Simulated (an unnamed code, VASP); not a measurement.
**Pt in VASP and in the unnamed code**

```xyz
6
Lattice="1.9579 -1.9579 0.0000 1.9579 0.0000 -1.9579 8.6976 8.6976 8.6976" Properties=species:S:1:pos:R:3 pbc="T T T"
Pt    3.2630   -0.6528   -0.6528
Pt    7.1788    7.1788    7.1788
Pt    3.2630    1.3051    1.3051
Pt    7.1788    3.2630    3.2630
Pt    3.2630    3.2630    3.2630
Pt    7.1788    5.2209    5.2209
```

Alike in both runs: task single point; functional PBE; k mesh 19 × 19 × 4; occupations gaussian, width 0.15 eV; no spin polarisation.

```csv
,VASP,unnamed code
version,VASP 6.6.1,unnamed code
potentials or method,"VASP PAW PBE potentials, release 64 (Pt)","scalar-relativistic, plane waves, PAW"
plane-wave cutoff (eV),520,420
valence electrons in the cell,60,108
```

```tsv
	VASP	unnamed code	unnamed code less VASP
gap on the k mesh at the Fermi level (eV)	none	none	-
pressure (GPa)	3.9	4.3	+0.45
traceless stress, the component that is largest in VASP (GPa)	0.97	0.98	+0.016
rms of the force components (eV/Å)	0.298	0.307	+0.0088
```

Atom by atom the forces differ by 0.009 eV/Å (rms over components). A gap of «none» marks a metal or a gap that the smearing closes. VASP's potentials hold 60 valence electrons a cell and the unnamed code's 108, so a difference there can come from the potentials and not from the codes.

Neither program's run includes spin-orbit coupling.

Time and hardware:

|  | VASP | unnamed code |
| --- | --- | --- |
| wall time | not given | 42 s |
| run on | 1 core | 2 threads |
| processor | Intel Xeon 6975P-C (Granite Rapids) | Intel Xeon at 2.5 GHz (Skylake/Cascade Lake) |
| launch command | `mpirun -np 1 vasp_std > vasp.out` | `dft run input.yaml --threads 2 --pin off --max-ram 5120MiB --backend cpu --events-out ev --progress --plain --runs-dir out` |

Each run was timed once on a host shared with other jobs, which can slow it. A run may also have computed things that aren't shown. The unnamed code was a development build. These times show the scale of the cost.
